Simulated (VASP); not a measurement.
# ZnSiCl (P4/nmm) in VASP: further runs

ZnSiCl is run at these levels: PBE; tasks: single point, relaxation of cell and atoms.

All numbers are computed with VASP 6.6.1; they aren't measurements. Logs are shortened: lines on timing, memory, paths and dates and some standing lists are left out, and cuts for length are marked.

## (1) The cell of the first run

Symmetry: P4/nmm, No. 129, tetragonal system. Conventional cell: a = 3.428 Å, b = 3.428 Å, c = 10.650 Å, α = 90.00°, β = 90.00°, γ = 90.00°. Zn (site symmetry 4mm) has 4 Cl at 2.70 Å and 4 Si at 2.82 Å and 4 Zn at 3.43 Å within 3.6 Å. Si (site symmetry -4m2) has 4 Si at 2.42 Å and 4 Zn at 2.82 Å within 3.2 Å. Within 3.6 Å of Cl (site symmetry 4mm) lie 4 Zn at 2.70 Å and 4 Cl at 3.43 Å.

## (2) Single point, PBE

INCAR

```
ALGO = Normal
EDIFF = 1E-6
ENCUT = 520
GGA = PE
ISIF = 2
ISMEAR = -1
LASPH = T
LCHARG = F
LREAL = F
LWAVE = F
NBANDS = 32
NELM = 80
PREC = Accurate
SIGMA = 0.1
```

KPOINTS

```
k-points
0
Gamma
  8 8 5
```

POSCAR

```
ZnSiCl
1.0
    3.4275387820      0.0000000000      0.0000000000
    0.0000000000      3.4275387820      0.0000000000
    0.0000000000      0.0000000000     10.6496897452
Zn Si Cl
2 2 2
Direct
    0.0000000000      0.5000000000      0.2101274195
    0.5000000000      0.0000000000      0.7898725805
    0.0000000000      0.0000000000      0.0000000000
    0.5000000000      0.5000000000      0.0000000000
    0.0000000000      0.5000000000      0.6786617588
    0.5000000000      0.0000000000      0.3213382412
```

Potentials or basis: VASP PAW PBE potentials, release 64 (Zn, Si, Cl).

On the command line:

```console
$ cat potpaw_PBE.64/Zn/POTCAR potpaw_PBE.64/Si/POTCAR potpaw_PBE.64/Cl/POTCAR > POTCAR
$ mpirun -np 1 vasp_std > vasp.out
```

OUTCAR:

```text
EDIFF = 1E-6
   ENCUT = 520
   GGA = PE
   ISIF = 2
   ISMEAR = -1
   LASPH = T
   LREAL = F
   NELM = 80
   PREC = Accurate

 ion  position               nearest neighbor table
   1  0.000  0.500  0.210-   6 2.70   6 2.70   6 2.70   6 2.70   4 2.82   4 2.82   3 2.82   3 2.82

   2  0.500  0.000  0.790-   5 2.70   5 2.70   5 2.70   5 2.70   4 2.82   3 2.82   3 2.82   4 2.82

   3  0.000  0.000  0.000-   4 2.42   4 2.42   4 2.42   4 2.42   2 2.82   2 2.82   1 2.82   1 2.82

   4  0.500  0.500  0.000-   3 2.42   3 2.42   3 2.42   3 2.42   2 2.82   1 2.82   1 2.82   2 2.82

   5  0.000  0.500  0.679-   2 2.70   2 2.70   2 2.70   2 2.70
   6  0.500  0.000  0.321-   1 2.70   1 2.70   1 2.70   1 2.70

  LATTYP: Found a simple tetragonal cell.
 ALAT       =     3.4275387820
 C/A-ratio  =     3.1070953307

  Lattice vectors:

 A1 = (   3.4275387820,   0.0000000000,   0.0000000000)
 A2 = (   0.0000000000,   3.4275387820,   0.0000000000)
 A3 = (   0.0000000000,   0.0000000000,  10.6496897452)

Analysis of symmetry for initial positions (statically):
=====================================================================
 Subroutine PRICEL returns:
 Original cell was already a primitive cell.

 Routine SETGRP: Setting up the symmetry group for a
 simple tetragonal supercell.

 Subroutine GETGRP returns: Found 16 space group operations
 (whereof  8 operations were pure point group operations)
 out of a pool of 16 trial point group operations.

The static configuration has the point symmetry D_2d.
 The point group associated with its full space group is D_4h.

Analysis of symmetry for dynamics (positions and initial velocities):
=====================================================================
 Subroutine PRICEL returns:
 Original cell was already a primitive cell.

 Routine SETGRP: Setting up the symmetry group for a
 simple tetragonal supercell.

 Subroutine GETGRP returns: Found 16 space group operations
 (whereof  8 operations were pure point group operations)
 out of a pool of 16 trial point group operations.

The dynamic configuration has the point symmetry D_2d.
 The point group associated with its full space group is D_4h.

 Subroutine INISYM returns: Found 16 space group operations
 (whereof  8 operations are pure point group operations),
 and found     1 'primitive' translations

----------------------------------------------------------------------------------------

                                     Primitive cell

  volume of cell :     125.1128

  direct lattice vectors                    reciprocal lattice vectors
     3.427538782  0.000000000  0.000000000     0.291754540  0.000000000  0.000000000
     0.000000000  3.427538782  0.000000000     0.000000000  0.291754540  0.000000000
     0.000000000  0.000000000 10.649689745     0.000000000  0.000000000  0.093899449

  length of vectors
     3.427538782  3.427538782 10.649689745     0.291754540  0.291754540  0.093899449

  position of ions in fractional coordinates (direct lattice)
     0.000000000  0.500000000  0.210127419
     0.500000000  0.000000000  0.789872581
     0.000000000  0.000000000  0.000000000
     0.500000000  0.500000000  0.000000000
     0.000000000  0.500000000  0.678661759
     0.500000000  0.000000000  0.321338241

  ion indices of the primitive-cell ions
   primitive index   ion index
                 1           1
                 2           2
                 3           3
                 4           4
                 5           5
                 6           6

----------------------------------------------------------------------------------------

 KPOINTS: k-points

Automatic generation of k-mesh.
 Grid dimensions read from file:
 generate k-points for:    8    8    5

 Generating k-lattice:

  Cartesian coordinates                     Fractional coordinates (reciprocal lattice)
     0.036469317  0.000000000  0.000000000     0.125000000  0.000000000  0.000000000
     0.000000000  0.036469317  0.000000000     0.000000000  0.125000000  0.000000000
     0.000000000  0.000000000  0.018779890     0.000000000  0.000000000  0.200000000

  Length of vectors
     0.036469317  0.036469317  0.018779890

  Shift w.r.t. Gamma in fractional coordinates (k-lattice)
     0.000000000  0.000000000  0.000000000

 Subroutine IBZKPT returns following result:
 ===========================================

 Found     45 irreducible k-points:

 Following reciprocal coordinates:
            Coordinates               Weight
  0.000000  0.000000  0.000000      1.000000
  0.125000  0.000000  0.000000      4.000000
  0.250000  0.000000  0.000000      4.000000
  0.375000  0.000000  0.000000      4.000000
  0.500000  0.000000  0.000000      2.000000
  0.125000  0.125000  0.000000      4.000000
[... 16 lines left out ...]
  0.375000  0.125000  0.200000     16.000000
  0.500000  0.125000  0.200000      8.000000
 [... further k-points ...]
[... 35 lines left out ...]
   IALGO  =     38    algorithm
   IMIX   =      4    mixing-type and parameters
     AMIX     =   0.40;   BMIX     =  1.00
     AMIX_MAG =   1.60;   BMIX_MAG =  1.00
  volume/ion in A,a.u.               =      20.85       140.72
  Fermi-wavevector in a.u.,A,eV,Ry     =   1.172808  2.216286 18.714518  1.375478
  Thomas-Fermi vector in A             =   2.309231
   LORBIT       =      0    0 simple, 1 ext, 2 COOP (PROOUT), +10 PAW based schemes
   GGA     = PE    functional components
   LHFCALC =     F    Hartree Fock is set to
   AEXX    =    0.0000 exact exchange contribution
   IVDW    =     0    specifies the selected vdW correction
   LEPSILON=     F    determine dielectric tensor
   LRPA    =     F    only Hartree local field effects (RPA)
 non-spin polarized calculation
  energy-cutoff  :      520.00
  volume of cell :      125.11
 maximum number of plane-waves:      3390
 NGX is ok and might be reduce to    28

 number of electron      45.9999965 magnetization

 Free energy of the ion-electron system (eV)
  ---------------------------------------------------
  ext. energy  EPLUGINS =         0.00000000
  ---------------------------------------------------
  free energy    TOTEN  =       -17.68438595 eV

  energy without entropy =      -17.62539896  energy(sigma->0) =      -17.65489246

 E-fermi :   3.4274     XC(G=0):  -9.2535

 val. band max:        3.3669091120   @ k =   0.5000   0.5000   0.0000
 cond. band min:       3.4586607611   @ k =   0.1250   0.0000   0.4000
 fundamental gap:      0.0917516490
 Fermi energy:         3.4274182918

 k-point     1 :       0.0000    0.0000    0.0000
  band No.  band energies     occupation
      1     -12.6669      2.00000
      2     -12.6243      2.00000
      3      -8.8637      2.00000
      4      -3.9268      2.00000
      5      -3.9153      2.00000
      6      -3.8949      2.00000
[... 24 lines left out ...]
     31       9.8567      0.00000
     32      10.6978      0.00000

 k-point     2 :       0.1250    0.0000    0.0000
  band No.  band energies     occupation
      1     -12.6055      2.00000
      2     -12.5658      2.00000
      3      -8.6808      2.00000
      4      -3.9293      2.00000
      5      -3.9152      2.00000
      6      -3.9010      2.00000
[... 24 lines left out ...]
     31      10.3113      0.00000
     32      10.4832      0.00000

 k-point     3 :       0.2500    0.0000    0.0000
  band No.  band energies     occupation
      1     -12.4494      2.00000
      2     -12.4187      2.00000
      3      -8.1351      2.00000
      4      -4.0069      2.00000
      5      -3.9653      2.00000
      6      -3.9363      2.00000
[... 24 lines left out ...]
     31       9.8892      0.00000
     32      10.1879      0.00000

 k-point     4 :       0.3750    0.0000    0.0000
  band No.  band energies     occupation
      1     -12.2798      2.00000
      2     -12.2629      2.00000
      3      -7.2383      2.00000
      4      -4.6769      2.00000
      5      -4.0478      2.00000
      6      -3.9765      2.00000
[... 654 lines left out ...]
     31      10.2289      0.00000
     32      10.4250      0.00000

 k-point    23 :       0.3750    0.1250    0.2000
  band No.  band energies     occupation
      1     -12.2297      2.00000
      2     -12.2153      2.00000
      3      -7.0575      2.00000
      4      -4.5580      2.00000
      5      -3.9860      2.00000
      6      -3.9349      2.00000
[... 24 lines left out ...]
     31       9.8435      0.00000
     32       9.9650      0.00000

 k-point    24 :       0.5000    0.1250    0.2000
  band No.  band energies     occupation
      1     -12.1537      2.00000
      2     -12.1537      2.00000
      3      -5.8552      2.00000
      4      -5.8552      2.00000
      5      -3.9825      2.00000
      6      -3.9825      2.00000
[... 24 lines left out ...]
     31       9.7463      0.00000
     32       9.7463      0.00000

 [... further k-points ...]
[... 5 lines left out ...]
  --------------------------------------------------------------------------------------
  -------------------------------------------------------------------------------------
  Total       -0.0003175     -0.0003175      0.0259310      0.0000000      0.0000000      0.0000000
  in kB       -0.0040655     -0.0040655      0.3320682      0.0000000      0.0000000      0.0000000
  external PRESSURE =       0.1079791 kB  Pullay stress =       0.0000000 kB

 VOLUME and BASIS-vectors are now :
 -----------------------------------------------------------------------------
  energy-cutoff  :      520.00
  volume of cell :      125.11
      direct lattice vectors                 reciprocal lattice vectors
     3.427538782  0.000000000  0.000000000     0.291754540  0.000000000  0.000000000
     0.000000000  3.427538782  0.000000000     0.000000000  0.291754540  0.000000000
     0.000000000  0.000000000 10.649689745     0.000000000  0.000000000  0.093899449

 POSITION                                       TOTAL-FORCE (eV/Angst)
 -----------------------------------------------------------------------------------
      0.00000      1.71377      2.23779        -0.000000      0.000000     -0.000952
      1.71377      0.00000      8.41190         0.000000      0.000000      0.000952
      0.00000      0.00000      0.00000        -0.000000      0.000000      0.000000
      1.71377      1.71377      0.00000         0.000000     -0.000000      0.000000
      0.00000      1.71377      7.22754        -0.000000     -0.000000     -0.008716
      1.71377      0.00000      3.42215         0.000000      0.000000      0.008716
 -----------------------------------------------------------------------------------
    total drift:                                0.000000      0.000000      0.000000

  FREE ENERGIE OF THE ION-ELECTRON SYSTEM (eV)
  ---------------------------------------------------
  free  energy   TOTEN  =       -17.6843859536 eV

  energy  without entropy=      -17.6253989623  energy(sigma->0) =      -17.65489246
```

It took 85 s on 1 thread of Intel Xeon 6975P-C (Granite Rapids), shared host; peak memory 0.32 GiB.

Results:

* Free energy: -17.6844 eV
* Pressure: 0.0 GPa
* Largest force: 0.009 eV/Å
* Band gap on the k mesh: zero (bands 23 and 24 overlap by 2.60 eV)

Forces on the atoms (eV/Å):
```
Zn   0.000  0.000 -0.001
Zn   0.000  0.000  0.001
Si   0.000  0.000  0.000
Si   0.000  0.000  0.000
Cl   0.000  0.000 -0.009
Cl   0.000  0.000  0.009
```

Caveat: this functional lacks dispersion, which binds layers or chains, so the pressure and a relaxed spacing across them are unreliable.

## (3) Relaxation of cell and atoms, PBE

This run uses another cell than the first one, of 16.30 Å³/atom.

INCAR

```
SYSTEM = ZnSiCl
  ALGO = Normal
  EDIFF = 1E-7
  EDIFFG = -0.03
  ENCUT = 600
  GGA = PE
  IBRION = 2
  ISIF = 3
  ISMEAR = -1
  LASPH = .True.
  LCHARG = .False.
  LREAL = .False.
  LWAVE = .False.
  NELM = 80
  NSW = 100
  PREC = Accurate
  SIGMA = 0.1
```

KPOINTS

```
k-points
0
Gamma
  8 8 5
  0 0 0
```

POSCAR

```
ZnSiCl
1.0
    3.7236460000      0.0000000000      0.0000000000
    0.0000000000      3.7236460000      0.0000000000
    0.0000000000      0.0000000000      7.0548250000
Zn Si Cl
2 2 2
Direct
    0.0000000000      0.5000000000      0.1710000000
    0.5000000000      0.0000000000      0.8290000000
    0.0000000000      0.0000000000      0.0000000000
    0.5000000000      0.5000000000      0.0000000000
    0.0000000000      0.5000000000      0.6500000000
    0.5000000000      0.0000000000      0.3500000000
```

Potentials or basis: VASP PAW PBE potentials, release 64 (Zn, Si, Cl).

On the command line:

```console
$ cat potpaw_PBE.64/Zn/POTCAR potpaw_PBE.64/Si/POTCAR potpaw_PBE.64/Cl/POTCAR > POTCAR
$ mpirun -np 1 vasp_std > vasp.out
```

It took 35 min on 1 thread of Intel Xeon 6975P-C (Granite Rapids), shared host; peak memory 0.32 GiB.

The run converged. Its results:

```yaml
Free_energy: -17.6564 eV
Relaxed_volume: 19.93 Å³/atom
Relaxed_cell: a = 3.429 Å, b = 3.429 Å, c = 10.168 Å, α = 90.00°, β = 90.00°, γ = 90.00°
Space_group_after_relaxing_to_0.1_Å: P4/nmm (No. 129)
Energy_gained_by_relaxing: 728.4 meV/atom
Ionic_steps: 35
Pressure_after_relaxing: 0.0 GPa
Largest_force_after_relaxing: 0.010 eV/Å
Band_gap_on_the_k_mesh: zero (bands 23 and 24 overlap by 2.60 eV)
```

Forces on the atoms (eV/Å):
```
Zn   0.000  0.000  0.005
Zn   0.000  0.000 -0.005
Si   0.000  0.000  0.000
Si   0.000  0.000  0.000
Cl   0.000  0.000  0.010
Cl   0.000  0.000 -0.010
```

Step by step:
| step | energy change (eV) | largest force (eV/Å) | pressure (GPa) | volume (Å³) |
| --- | --- | --- | --- | --- |
| 1 | 0.0000 | 4.7163 | 26.51 | 97.82 |
| 2 | -2.2298 | 0.2052 | -5.68 | 141.20 |
| 3 | -2.5217 | 0.8364 | -1.24 | 126.28 |
| 4 | -2.6150 | 0.7942 | -1.08 | 124.09 |
| 5 | -2.8823 | 0.6440 | -0.38 | 117.64 |
| 6 | -3.2163 | 1.2739 | 3.92 | 105.20 |
| 7 | -3.2606 | 1.2674 | 3.89 | 104.91 |
| 8 | -3.3790 | 1.2356 | 3.83 | 104.03 |
| 9 | -3.5290 | 1.1468 | 4.60 | 102.15 |
| 10 | -3.1035 | 1.4133 | 10.64 | 97.98 |
| 11 | -3.5315 | 1.1046 | 5.06 | 101.63 |
| 12 | -3.6413 | 0.9497 | 3.58 | 103.51 |
| 13 | -3.8458 | 0.6140 | -0.12 | 109.24 |
| 14 | -3.7984 | 0.4339 | -4.90 | 121.14 |
| 15 | -3.8926 | 0.5539 | -2.57 | 114.33 |
| 16 | -3.9674 | 0.5656 | -2.01 | 113.39 |
| 17 | -4.0635 | 0.5645 | -0.66 | 111.25 |
| 18 | -4.0717 | 0.5499 | 0.23 | 110.21 |
| 19 | -4.0723 | 0.5535 | 0.02 | 110.44 |
| 20 | -4.1052 | 0.5035 | 0.08 | 110.24 |
| 21 | -4.1872 | 0.3375 | 0.35 | 109.63 |
| 22 | -4.2579 | 0.3864 | 1.36 | 108.43 |
| 23 | -4.2951 | 0.3296 | -0.58 | 112.54 |
| 24 | -4.2964 | 0.3226 | -0.94 | 113.42 |
| 25 | -4.3321 | 0.1694 | -0.38 | 113.84 |
| 26 | -4.3538 | 0.0764 | 0.67 | 114.43 |
| 27 | -4.3539 | 0.0884 | 0.78 | 114.48 |
| 28 | -4.3624 | 0.1091 | -0.15 | 117.65 |
| 29 | -4.3624 | 0.1110 | -0.24 | 117.97 |
| 30 | -4.3655 | 0.0900 | -0.07 | 118.29 |
| 31 | -4.3667 | 0.0580 | 0.16 | 118.72 |
| 32 | -4.3684 | 0.0502 | 0.04 | 119.28 |
| 33 | -4.3690 | 0.0681 | -0.09 | 119.87 |
| 34 | -4.3702 | 0.0365 | -0.03 | 119.70 |
| 35 | -4.3705 | 0.0096 | 0.02 | 119.56 |

Final structure:
```
Zn Si Cl
1.0
     3.42898    0.00000    0.00000
     0.00000    3.42898    0.00000
     0.00000    0.00000   10.16838
Zn Si Cl
2 2 2
Cartesian
  0.0000 1.7145 2.2331
  1.7145 0.0000 7.9353
  0.0000 0.0000 0.0000
  1.7145 1.7145 0.0000
  0.0000 1.7145 6.7516
  1.7145 0.0000 3.4168
```

Levels at points of the mesh, in eV from the Fermi level:
```tsv
k point	band 21	band 22	band 23	band 24	band 25	band 26
(0.00, 0.00, 0.00)	-1.38	-1.38	-0.70	0.51	1.21	2.46
(0.50, 0.00, 0.00)	-2.10	-2.10	1.25	1.25	2.36	2.36
(0.50, 0.50, 0.00)	-3.10	-3.10	-0.72	-0.72	-0.05	-0.05
```

Caveat: the volume moved by over 15 % at a fixed basis, so the end points are rough; this functional lacks dispersion, which binds layers or chains, so the pressure and a relaxed spacing across them are unreliable.

## (4) Single point, PBE

This run uses another cell than the first one, of 16.30 Å³/atom.

INCAR

```
SYSTEM = ZnSiCl
ALGO     = Normal         ! electronic algorithm
EDIFF    = 1E-6           ! SCF threshold, eV
ENCUT    = 520            ! plane-wave cutoff, eV
GGA      = PE             ! functional
ISIF     = 2              ! what is computed and relaxed
ISMEAR   = -1             ! smearing method
LASPH    = .TRUE.         ! aspherical terms in the spheres
LCHARG   = .TRUE.         ! write CHGCAR
LELF     = .TRUE.         ! ELF
LREAL    = .FALSE.        ! projectors in reciprocal space
LVHAR    = .TRUE.       
LWAVE    = .FALSE.        ! write WAVECAR
NBANDS   = 32             ! bands
NELM     = 80             ! most SCF steps
PREC     = Accurate       ! precision mode
SIGMA    = 0.1            ! smearing width, eV
```

KPOINTS

```
k-points
0
G
  9 9 5
  0 0 0
```

POSCAR is that of step 3.

On the command line:

```console
$ cat potpaw_PBE.64/Zn/POTCAR potpaw_PBE.64/Si/POTCAR potpaw_PBE.64/Cl/POTCAR > POTCAR
$ mpirun -np 1 vasp_std > vasp.out
```

Wall time 79 s (1 thread of Intel Xeon Platinum 8488C (Sapphire Rapids), shared host); peak memory 0.26 GiB.

It converged, with:

```
Free energy            : -13.3128 eV
Pressure               : 26.4 GPa
Largest force          : 4.685 eV/Å
Band gap on the k mesh : zero (bands 23 and 24 overlap by 0.98 eV)
```

Forces on the atoms (eV/Å):
```
Zn   0.000  0.000  4.685
Zn   0.000  0.000 -4.685
Si   0.000  0.000  0.000
Si   0.000  0.000  0.000
Cl   0.000  0.000 -0.720
Cl   0.000  0.000  0.720
```

Stress tensor (GPa, compression positive):
```
27.04  0.00  0.00
 0.00 27.04  0.00
 0.00  0.00 25.24
```

Levels at points of the mesh, in eV from the Fermi level:
```tsv
k point	band 21	band 22	band 23	band 24	band 25	band 26
(0.00, 0.00, 0.00)	-1.86	-1.86	-1.60	0.67	2.17	2.92
```

Caveat: the cell stands under pressure; forces of over 1 eV/Å act on the atoms, so gaps and moduli don't describe the material at rest.

## (5) Summary

| task | cell | k mesh | cutoff (eV) | gap on the mesh (eV) | pressure (GPa) | largest force (eV/Å) |
| --- | --- | --- | --- | --- | --- | --- |
| single point | a = 3.428, b = 3.428, c = 10.650 Å, 6 atoms, atomic positions A | 8 × 8 × 5 | 520 | none | 0.0 | 0.01 |
| relaxation of cell and atoms | relaxed from a = 3.724, b = 3.724, c = 7.055 Å, 6 atoms, atomic positions B | 8 × 8 × 5 | 600 | none | 0.0 | 0.01 |
| single point | a = 3.724, b = 3.724, c = 7.055 Å, 6 atoms, atomic positions B | 9 × 9 × 5 | 520 | none | 26.4 | 4.69 |

Alike in all rows: level PBE; potentials or basis VASP PAW PBE potentials, release 64 (Zn, Si, Cl); no spin polarisation; smearing fermi-dirac 0.1 eV.

Caveats: this functional lacks dispersion, which binds layers or chains, so the pressure and a relaxed spacing across them are unreliable (at least some runs); the volume moved by over 15 % at a fixed basis, so the end points are rough (at least some runs); the cell stands under pressure (at least some runs); forces of over 1 eV/Å act on the atoms, so gaps and moduli don't describe the material at rest (at least some runs).

Absolute energies hang on the potentials; compare differences alone.

The gap in the log of VASP goes by the Fermi energy; the results here count the filled bands.